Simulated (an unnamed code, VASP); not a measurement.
Two plane-wave programs on K2Li

```
K Li
1.0
     8.24799    0.00000    0.00000
     0.00000    4.29468    0.00000
     0.00000    0.00000    9.34780
K Li
4 2
Direct
  0.50000 0.00000 0.00000
  0.00000 0.00000 0.00000
  0.75000 0.00000 0.40456
  0.25000 0.00000 0.59544
  0.25000 0.50000 0.25000
  0.75000 0.50000 0.75000
```

Alike in both runs: task single point; functional PBE; k mesh 2 × 4 × 2; occupations gaussian, width 0.1 eV; no spin polarisation.

|  | VASP | unnamed code |
| --- | --- | --- |
| version | VASP 6.6.1 | unnamed code |
| potentials or method | VASP PAW PBE potentials, release 64 (K_sv, Li_sv) | scalar-relativistic, plane waves, PAW |
| plane-wave cutoff (eV) | 1000 | 420 |
| valence electrons in the cell | 42 | 42 |

|  | VASP | unnamed code | unnamed code less VASP |
| --- | --- | --- | --- |
| gap on the k mesh at the Fermi level (eV) | none | none | - |
| pressure (GPa) | 0.2 | 0.2 | 0.00 |
| traceless stress, the component that is largest in VASP (GPa) | -0.49 | -0.49 | -0.001 |
| rms of the force components (eV/Å) | 0.045 | 0.045 | -0.0001 |

Atom by atom the forces differ by 0.000 eV/Å (rms over components). A gap of «none» marks a metal or a gap that the smearing closes.

The k mesh is coarse, so the values compare programs but aren't converged.

Cost of the runs:

|  | VASP | unnamed code |
| --- | --- | --- |
| wall time | not given | 4.4 s |
| run on | 4 cores (one MPI rank each) | 1 thread |
| processor | AMD EPYC 7R43 (Zen 3) | Arm Neoverse V2 |
| launch command | `mpirun -np 4 vasp_std > vasp.out` | `dft run input.yaml --threads 1 --pin off --max-ram 2560MiB --backend cpu --events-out ev --progress --plain --runs-dir out` |

Each time is that of a single run on a host shared with other jobs, which can slow it. A run may also have computed things that aren't shown. The unnamed code was a development build. These times show the scale of the cost.
